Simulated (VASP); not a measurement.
Input of a VASP 6.6.1 run:

Contents of INCAR:

```
SYSTEM = BeS5
  PREC = Accurate
  ENCUT = 600
  EDIFF = 1E-6
  ISMEAR = 0
  SIGMA = 0.1
  LREAL = .False.
  LASPH = .True.
  NELM = 60
  ALGO = Normal
  ISIF = 3
  LWAVE = .False.
  LCHARG = .False.
  GGA = PE
  IBRION = 2
  NSW = 90
  EDIFFG = -0.04
```

The input KPOINTS:

```
regular mesh
0
Gamma
  4 4 6
  0 0 0
```

The input POSCAR:

```
BeS5
1.0
    7.4488863501      0.0000000000      0.0000000000
    0.0000000000      7.4488863501      0.0000000000
    0.0000000000      0.0000000000      3.6977167944
Be S
1 5
Direct
    0.5000000000      0.5000000000      0.0000000000
    0.5000000000      0.5000000000      0.5000000000
    0.1429475788      0.1429475788      0.0000000000
    0.8570524212      0.8570524212      0.0000000000
    0.8570524212      0.1429475788      0.0000000000
    0.1429475788      0.8570524212      0.0000000000
```

Potentials or basis: VASP PAW PBE potentials, release 64 (Be, S).

Launch:

```bash
$ cat potpaw_PBE.64/Be/POTCAR potpaw_PBE.64/S/POTCAR > POTCAR
$ mpirun -np 1 vasp_std > vasp.out
```

(1) What does it give for the band gap on the k mesh?

(2) Estimate the space group after relaxing (to 0.1 Å).

(3) Estimate the relaxed cell.

## Answers

(1) zero (bands 16 and 17 overlap by 0.31 eV).

(2) P4/mmm (No. 123).

(3) a = 7.439 Å, b = 7.439 Å, c = 3.675 Å, α = 90.00°, β = 90.00°, γ = 90.00°.

Caveat: semilocal functionals underestimate gaps, and a narrow one can read as zero.

The PBE cell relaxation behind this (6 atoms in its input) took 6.2 min of wall time on one MPI rank of Intel Xeon 6975P-C (Granite Rapids). The host was shared, so the time is rough.
